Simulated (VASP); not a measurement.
Here is a VASP 6.6.1 calculation.

File INCAR:

```
SYSTEM = WS2
  PREC = Accurate
  ENCUT = 500
  EDIFF = 1E-6
  ISMEAR = 1
  SIGMA = 0.05
  LREAL = .False.
  LASPH = .True.
  NELM = 120
  ALGO = Normal
  ISIF = 2
  LWAVE = .False.
  LCHARG = .True.
  GGA = CA
  LELF = .True.
  LVHAR = .True.
  NBANDS = 35
  GGA_COMPAT = .False.
```

The input KPOINTS:

```
Automatic mesh
0
Gamma
  8 8 1
  0 0 0
```

File POSCAR:

```
WS2
1.0
    3.1832090000      0.0000000000      0.0000000000
   -1.5916040000      2.7567390000      0.0000000000
    0.0000000000      0.0000000000     23.6687630000
W S
2 4
Direct
    0.3333333333      0.6666666667      0.6373180000
    0.6666666667      0.3333333333      0.3626820000
    0.3333333333      0.6666666667      0.2968160000
    0.6666666667      0.3333333333      0.5714420000
    0.3333333333      0.6666666667      0.4285580000
    0.6666666667      0.3333333333      0.7031840000
```

Potentials or basis: VASP PAW LDA potentials, release 64 (W_sv, S).

The run is started by

```bash
$ cat potpaw_LDA.64/W_sv/POTCAR potpaw_LDA.64/S/POTCAR > POTCAR
$ mpirun -np 1 vasp_std > vasp.out
```

Q: What does it give for the band gap on the k mesh?

A: 1.67 eV (least direct gap 2.21 eV).

Q: Estimate the largest force.

A: 0.347 eV/Å.

Forces in eV/Å, atoms in the order of the input:
```
W    0.000  0.000  0.004
W    0.000  0.000 -0.004
S    0.000  0.000  0.347
S    0.000  0.000  0.259
S    0.000  0.000 -0.259
S    0.000  0.000 -0.347
```

Caveat: there is no dipole correction, which matters where the two faces differ; spin-orbit coupling is left out, which moves the levels of the heavy elements.

Timing: the LDA single point behind this (6 atoms in its input) needed 2.1 min on one MPI rank of Intel Xeon (Emerald Rapids). The host was shared with other jobs, which can slow a run.
